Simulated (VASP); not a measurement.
Re, 2 atoms in the cell. The structure is hexagonal, space group P6_3/mmc (No. 194). The conventional cell has a = 2.741 Å, b = 2.741 Å, c = 4.428 Å, α = 90.00°, β = 90.00°, γ = 120.00°. Re (site symmetry -6m2) has 12 Re at 2.72 to 2.74 Å within 3.6 Å. 

| Item | Value |
| --- | --- |
| Program | VASP 6.6.1 |
| Task | single point |
| Functional | PBEsol |
| Dispersion | D4 |
| Potentials or basis | VASP PAW PBE potentials, release 64 (Re) |
| Cutoff | 600 eV |
| k mesh | 18 × 18 × 10 |
| Occupations | gaussian, width 0.1 eV |
| Spin | no spin polarisation |
| Dipole correction | no |
| Further INCAR settings | ALGO = Normal; EDIFF = 1e-06; NBANDS = 14 |

Potentials or basis: VASP PAW PBE potentials, release 64 (Re).

Launch:

```console
$ cat potpaw_PBE.64/Re/POTCAR > POTCAR
$ mpirun -np 1 vasp_std > vasp.out
```

Hardware: 1 thread of Intel Xeon 8481C, on a shared host.

Problem. How long does it take, and how much memory?

Solution. Run time: 100 s on 1 thread of Intel Xeon 8481C, on a shared host, peak memory 0.23 GiB. Counts: scf iterations 11, k points 222.
